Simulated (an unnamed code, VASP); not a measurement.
**Two plane-wave programs on Al2Ru**

File INCAR:

```
SYSTEM = Al2Ru
  PREC = Accurate
  ENCUT = 500
  EDIFF = 1E-6
  ISMEAR = 0
  SIGMA = 0.15
  LREAL = .FALSE.
  LASPH = .TRUE.
  NELM = 120
  ALGO = Normal
  ISIF = 2
  LWAVE = .FALSE.
  LCHARG = .TRUE.
  GGA = PS
  LELF = .TRUE.
  LVHAR = .TRUE.
  NBANDS = 17
  GGA_COMPAT = .FALSE.
```

KPOINTS

```
Automatic mesh
0
G
  22 22 22
  0 0 0
```

File POSCAR:

```
Al2Ru
1.0
   -1.5606788820      1.5606788820      4.2115520738
    1.5606788820     -1.5606788820      4.2115520738
    1.5606788820      1.5606788820     -4.2115520738
Al Ru
2 1
Direct
    0.6590760825      0.6590760825      0.0000000000
    0.3409239175      0.3409239175      0.0000000000
   -0.0356163232     -0.0356163232      0.0000000000
```

Input for the unnamed code:

```yaml
crystal:
  lattice:
    - [-1.560678882, 1.560678882, 4.2115520738]
    - [1.560678882, -1.560678882, 4.2115520738]
    - [1.560678882, 1.560678882, -4.2115520738]
  atoms:
    - { symbol: Al, position: [0.6590760825, 0.6590760825, 0.0] }
    - { symbol: Al, position: [0.3409239175, 0.3409239175, 0.0] }
    - { symbol: Ru, position: [-0.0356163232, -0.0356163232, 0.0] }
basis:
  ecutwfc: 420
kpoints:
  mp_grid: { grid: [22, 22, 22] }
hamiltonian:
  xc: pbesol
scf:
  occupations: { method: gaussian, width: 0.15 }
output:
  forces: true
  stress: true
  eigenvalues: true
```

Alike in both runs: task single point; functional PBEsol; k mesh 22 × 22 × 22; occupations gaussian, width 0.15 eV; no spin polarisation.

|  | VASP | unnamed code |
| --- | --- | --- |
| version | VASP 6.6.1 | unnamed code |
| potentials or method | VASP PAW PBE potentials, release 64 (Al, Ru_pv) | scalar-relativistic, plane waves, PAW |
| plane-wave cutoff (eV) | 500 | 420 |
| valence electrons in the cell | 20 | 22 |

```tsv
	VASP	unnamed code	unnamed code less VASP
gap on the k mesh at the Fermi level (eV)	none	none	-
pressure (GPa)	5.5	5.4	-0.12
traceless stress, the component that is largest in VASP (GPa)	0.51	0.52	+0.004
rms of the force components (eV/Å)	1.060	1.050	-0.0095
```

VASP's potentials were made for PBE, not for PBEsol. Atom by atom the forces differ by 0.009 eV/Å (rms over components). A gap of «none» marks a metal or a gap that the smearing closes. With one functional, cell and mesh, what is left measures potentials, basis and numerics. VASP's potentials hold 20 valence electrons a cell and the unnamed code's 22, so a difference there can come from the potentials and not from the codes.

Cost of the runs:

- unnamed code: 16 s of wall time on 2 threads of an Intel Xeon Platinum 8488C (Sapphire Rapids), started by `dft run input.yaml --threads 2 --pin off --max-ram 5120MiB --backend cpu --events-out ev --progress --plain --runs-dir out`.

Each run was timed once on a host shared with other jobs, which can slow it. A time includes anything else that the run computed. The unnamed code was a development build.
